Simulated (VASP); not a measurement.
# Cu (Im-3m) in VASP: further runs, part 2 of 2

VASP 6.6.1. The steps go on from the part before.

## Step 4: Electric field gradients, PBE

This run uses another cell than the first one, of 12.01 Å³/atom, 1.020 times its volume.

The input, INCAR:

```
PREC = Accurate ; ENCUT = 520
EDIFF = 1E-8 ; ISMEAR = -1
SIGMA = 0.08 ; LREAL = False
LASPH = True ; NELM = 80
ALGO = Normal ; ISIF = 2
LWAVE = False ; LCHARG = False
GGA = PE ; LEFG = True
NBANDS = 12
```

The input, KPOINTS:

```
regular mesh
0
Gamma
  16 16 16
```

The input, POSCAR:

```
Cu
1.0
   -1.4426151253      1.4426151253      1.4426151253
    1.4426151253     -1.4426151253      1.4426151253
    1.4426151253      1.4426151253     -1.4426151253
Cu
1
Direct
    0.0000000000      0.0000000000      0.0000000000
```

Potentials or basis: VASP PAW PBE potentials, release 64 (Cu).

Run with:

```console
cat potpaw_PBE.64/Cu/POTCAR > POTCAR
mpirun -np 1 vasp_std > vasp.out
```

OUTCAR:

```text
PREC = Accurate
   ENCUT = 520
   EDIFF = 1E-8
   ISMEAR = -1
   LREAL = False
   LASPH = True
   NELM = 80
   ISIF = 2
   GGA = PE

 ion  position               nearest neighbor table
   1  0.000  0.000  0.000-

  LATTYP: Found a body centered cubic cell.
 ALAT       =     2.8852302506

  Lattice vectors:

 A1 = (  -1.4426151253,   1.4426151253,   1.4426151253)
 A2 = (   1.4426151253,  -1.4426151253,   1.4426151253)
 A3 = (   1.4426151253,   1.4426151253,  -1.4426151253)

Analysis of symmetry for initial positions (statically):
=====================================================================
 Subroutine PRICEL returns:
 Original cell was already a primitive cell.

 Routine SETGRP: Setting up the symmetry group for a
 body centered cubic supercell.

 Subroutine GETGRP returns: Found 48 space group operations
[... 539 lines left out ...]
  external PRESSURE =       5.1495646 kB  Pullay stress =       0.0000000 kB

 VOLUME and BASIS-vectors are now :
 -----------------------------------------------------------------------------
  energy-cutoff  :      520.00
  volume of cell :       12.01
      direct lattice vectors                 reciprocal lattice vectors
    -1.442615125  1.442615125  1.442615125     0.000000000  0.346592789  0.346592789
     1.442615125 -1.442615125  1.442615125     0.346592789  0.000000000  0.346592789
     1.442615125  1.442615125 -1.442615125     0.346592789  0.346592789  0.000000000

 POSITION                                       TOTAL-FORCE (eV/Angst)
 -----------------------------------------------------------------------------------
      0.00000      0.00000      0.00000         0.000000     -0.000000      0.000000
 -----------------------------------------------------------------------------------
    total drift:                                0.000000     -0.000000      0.000000

  FREE ENERGIE OF THE ION-ELECTRON SYSTEM (eV)
  ---------------------------------------------------
  free  energy   TOTEN  =        -3.6919318407 eV

  energy  without entropy=       -3.6819748458  energy(sigma->0) =       -3.68695334

 Electric field gradients (V/A^2)
---------------------------------------------------------------------
 ion       V_xx      V_yy      V_zz      V_xy      V_xz      V_yz
---------------------------------------------------------------------
   1      -0.000    -0.000    -0.000     0.004     0.004     0.004
---------------------------------------------------------------------

 Electric field gradients after diagonalization (V/A^2)
 (convention: |V_zz| > |V_xx| > |V_yy|)
----------------------------------------------------------------------
 ion       V_xx      V_yy      V_zz     asymmetry (V_yy - V_xx)/ V_zz
----------------------------------------------------------------------
   1      -0.004    -0.004     0.009       0.000
----------------------------------------------------------------------

           NMR quadrupolar parameters

 Cq : quadrupolar parameter    Cq=e*Q*V_zz/h
 eta: asymmetry parameters     (V_yy - V_xx)/ V_zz
 Q  : nuclear electric quadrupole moment in mb (millibarn)
----------------------------------------------------------------------
 ion       Cq(MHz)       eta       Q (mb)
----------------------------------------------------------------------
   1       0.000       0.000       1.000
----------------------------------------------------------------------
```

Wall time 30 s (1 thread of Intel Xeon Platinum 8259CL at 2.50GHz (Skylake/Cascade Lake), shared host); peak memory 0.14 GiB.

Results:

| Item | Value |
| --- | --- |
| Free energy | -3.6919 eV |
| Pressure | 0.5 GPa |

Levels at points of the mesh, in eV from the Fermi level:
| k point | band 3 | band 4 | band 5 | band 6 | band 7 | band 8 | band 9 | band 10 |
| --- | --- | --- | --- | --- | --- | --- | --- | --- |
| (0.00, 0.00, 0.00) | -3.07 | -3.07 | -2.08 | -2.08 | 24.89 | 24.89 | 24.89 | 28.04 |
| (0.50, 0.00, 0.00) | -2.12 | -1.98 | -1.37 | -0.56 | 4.24 | 17.33 | 17.35 | 21.14 |
| (0.50, 0.50, 0.50) | -1.54 | -1.54 | -1.54 | 8.11 | 8.11 | 8.11 | 13.46 | 13.46 |

Caveat: without QUAD_EFG the Cq values of the log hold for a quadrupole moment of 1 mb, not for the nuclei.

## Step 5: Electric field gradients, PBE (volume scaled by 1.02)

The input, INCAR:

```
PREC = Accurate
ENCUT = 520
EDIFF = 1E-8
ISMEAR = -1
SIGMA = 0.08
LREAL = F
LASPH = T
NELM = 60
ALGO = Normal
ISIF = 2
LWAVE = F
LCHARG = F
GGA = PE
LEFG = T
NBANDS = 12
```

KPOINTS is that of step 4.

The input, POSCAR:

```
Cu
1.0
   -1.4521691463      1.4521691463      1.4521691463
    1.4521691463     -1.4521691463      1.4521691463
    1.4521691463      1.4521691463     -1.4521691463
Cu
1
Direct
    0.0000000000      0.0000000000      0.0000000000
```

Potentials or basis: VASP PAW PBE potentials, release 64 (Cu).

Run with:

```console
cat potpaw_PBE.64/Cu/POTCAR > POTCAR
mpirun -np 1 vasp_std > vasp.out
```

OUTCAR:

```text
PREC = Accurate
   ENCUT = 520
   EDIFF = 1E-8
   ISMEAR = -1
   LREAL = F
   LASPH = T
   NELM = 60
   ISIF = 2
   GGA = PE

 ion  position               nearest neighbor table
   1  0.000  0.000  0.000-

  LATTYP: Found a body centered cubic cell.
 ALAT       =     2.9043382926

  Lattice vectors:

 A1 = (  -1.4521691463,   1.4521691463,   1.4521691463)
 A2 = (   1.4521691463,  -1.4521691463,   1.4521691463)
 A3 = (   1.4521691463,   1.4521691463,  -1.4521691463)

Analysis of symmetry for initial positions (statically):
=====================================================================
 Subroutine PRICEL returns:
 Original cell was already a primitive cell.

 Routine SETGRP: Setting up the symmetry group for a
 body centered cubic supercell.

 Subroutine GETGRP returns: Found 48 space group operations
 (whereof 48 operations were pure point group operations)
 out of a pool of 48 trial point group operations.

The static configuration has the point symmetry O_h .

Analysis of symmetry for dynamics (positions and initial velocities):
=====================================================================
 Subroutine PRICEL returns:
 Original cell was already a primitive cell.

 Routine SETGRP: Setting up the symmetry group for a
 body centered cubic supercell.

 Subroutine GETGRP returns: Found 48 space group operations
 (whereof 48 operations were pure point group operations)
 out of a pool of 48 trial point group operations.

The dynamic configuration has the point symmetry O_h .

 Subroutine INISYM returns: Found 48 space group operations
[... 151 lines left out ...]
      1      -1.9294      2.00000
      2       4.1467      2.00000
      3       4.1467      2.00000
      4       4.1467      2.00000
      5       5.1046      2.00000
      6       5.1046      2.00000
      7      31.8500      0.00000
      8      31.8500      0.00000
      9      31.8500      0.00000
     10      34.7403      0.00000
     11      34.7403      0.00000
     12      34.7404      0.00000
[... 331 lines left out ...]
 k-point    24 :       0.2500    0.1875    0.0000
  band No.  band energies     occupation
      1       2.2977      2.00000
      2       3.6304      2.00000
      3       3.8778      2.00000
      4       4.9515      2.00000
      5       5.2498      2.00000
      6       6.3478      1.99991
      7      16.6906      0.00000
      8      18.7376      0.00000
      9      24.7290      0.00000
     10      31.3909      0.00000
     11      34.3374      0.00000
     12      38.1769      0.00000

 [... further k-points ...]
[... 5 lines left out ...]
  --------------------------------------------------------------------------------------
  -------------------------------------------------------------------------------------
  Total       -0.1600727     -0.1600727     -0.1600727     -0.0000000     -0.0000000     -0.0000000
  in kB      -20.9370916    -20.9370916    -20.9370916     -0.0000000     -0.0000000     -0.0000000
  external PRESSURE =     -20.9370916 kB  Pullay stress =       0.0000000 kB

 VOLUME and BASIS-vectors are now :
 -----------------------------------------------------------------------------
  energy-cutoff  :      520.00
  volume of cell :       12.25
      direct lattice vectors                 reciprocal lattice vectors
    -1.452169146  1.452169146  1.452169146     0.000000000  0.344312507  0.344312507
     1.452169146 -1.452169146  1.452169146     0.344312507  0.000000000  0.344312507
     1.452169146  1.452169146 -1.452169146     0.344312507  0.344312507  0.000000000

 POSITION                                       TOTAL-FORCE (eV/Angst)
 -----------------------------------------------------------------------------------
      0.00000      0.00000      0.00000        -0.000000      0.000000     -0.000000
 -----------------------------------------------------------------------------------
    total drift:                                0.000000     -0.000000      0.000000

  FREE ENERGIE OF THE ION-ELECTRON SYSTEM (eV)
  ---------------------------------------------------
  free  energy   TOTEN  =        -3.6908542418 eV

  energy  without entropy=       -3.6807723385  energy(sigma->0) =       -3.68581329

 Electric field gradients (V/A^2)
---------------------------------------------------------------------
 ion       V_xx      V_yy      V_zz      V_xy      V_xz      V_yz
---------------------------------------------------------------------
   1      -0.000    -0.000    -0.000     0.004     0.004     0.004
---------------------------------------------------------------------

 Electric field gradients after diagonalization (V/A^2)
 (convention: |V_zz| > |V_xx| > |V_yy|)
----------------------------------------------------------------------
 ion       V_xx      V_yy      V_zz     asymmetry (V_yy - V_xx)/ V_zz
----------------------------------------------------------------------
   1      -0.004    -0.004     0.007       0.000
----------------------------------------------------------------------

           NMR quadrupolar parameters

 Cq : quadrupolar parameter    Cq=e*Q*V_zz/h
 eta: asymmetry parameters     (V_yy - V_xx)/ V_zz
 Q  : nuclear electric quadrupole moment in mb (millibarn)
----------------------------------------------------------------------
 ion       Cq(MHz)       eta       Q (mb)
----------------------------------------------------------------------
   1       0.000       0.000       1.000
----------------------------------------------------------------------
```

OSZICAR:

```text
N       E                     dE             d eps       ncg     rms          rms(c)
DAV:   1     0.430464159872E+02    0.43046E+02   -0.53943E+03  3828   0.152E+03
DAV:   2    -0.319401835971E+01   -0.46240E+02   -0.42664E+02  3568   0.204E+02
DAV:   3    -0.456701185934E+01   -0.13730E+01   -0.13631E+01  4056   0.402E+01
DAV:   4    -0.457600043588E+01   -0.89886E-02   -0.89872E-02  3936   0.286E+00
DAV:   5    -0.457608751991E+01   -0.87084E-04   -0.87084E-04  4068   0.289E-01    0.755E+00
DAV:   6    -0.408920565333E+01    0.48688E+00   -0.14384E+01  4028   0.715E+01    0.410E+00
DAV:   7    -0.370311081404E+01    0.38609E+00   -0.23844E+00  4108   0.291E+01    0.597E-01
DAV:   8    -0.369200990592E+01    0.11101E-01   -0.47649E-03  4372   0.768E-01    0.256E-01
DAV:   9    -0.369085597661E+01    0.11539E-02   -0.72796E-03  4284   0.146E+00    0.332E-02
DAV:  10    -0.369085538980E+01    0.58681E-06   -0.47110E-05  5240   0.117E-01    0.948E-03
DAV:  11    -0.369085410776E+01    0.12820E-05   -0.16917E-06  4228   0.238E-02    0.315E-04
DAV:  12    -0.369085420695E+01   -0.99194E-07   -0.18122E-08  3040   0.140E-03    0.125E-04
DAV:  13    -0.369085423269E+01   -0.25739E-07   -0.40666E-09  2256   0.794E-04    0.315E-05
DAV:  14    -0.369085424494E+01   -0.12254E-07   -0.26770E-10  1948   0.210E-04    0.761E-06
DAV:  15    -0.369085424179E+01    0.31500E-08   -0.59041E-11  1932   0.121E-04
   1 F= -.36908542E+01 E0= -.36858133E+01  d E =-.100819E-01
```

Wall time 31 s (1 thread of Intel Xeon Platinum 8259CL at 2.50GHz (Skylake/Cascade Lake), shared host); peak memory 0.13 GiB.

What came out:

| Property | Result |
| --- | --- |
| Free energy | -3.6909 eV |
| Pressure | -2.1 GPa |

Levels at points of the mesh, in eV from the Fermi level:
```tsv
k point	band 2	band 3	band 4	band 5	band 6	band 7	band 8	band 9	band 10	band 11
(0.00, 0.00, 0.00)	-3.01	-3.01	-3.01	-2.05	-2.05	24.70	24.70	24.70	27.59	27.59
(0.50, 0.00, 0.00)	-3.67	-2.09	-1.95	-1.36	-0.50	4.14	17.09	17.18	20.90	23.63
(0.50, 0.50, 0.50)	-4.44	-1.52	-1.52	-1.52	8.03	8.03	8.03	13.31	13.31	15.23
```

Caveat: the cell differs from its parent crystal (volume scaled by 1.02); without QUAD_EFG the Cq values of the log hold for a quadrupole moment of 1 mb, not for the nuclei.

## Step 6: The runs side by side

```tsv
cell	smearing	gap on the mesh (eV)	pressure (GPa)
a = 2.482 Å, angles 109.5°, 1 atom	gaussian 0.01 eV	none	3.4
a = 2.499 Å, angles 109.5°, 1 atom	fermi-dirac 0.08 eV	none	0.5
a = 2.515 Å, angles 109.5°, 1 atom	fermi-dirac 0.08 eV	none	-2.1
```

Alike in all rows: task electric field gradients; level PBE; potentials or basis VASP PAW PBE potentials, release 64 (Cu); no spin polarisation; k mesh 16 × 16 × 16; cutoff (eV) 520.

Total energies depend on the potentials used, so only differences within one code and one set of settings carry meaning.
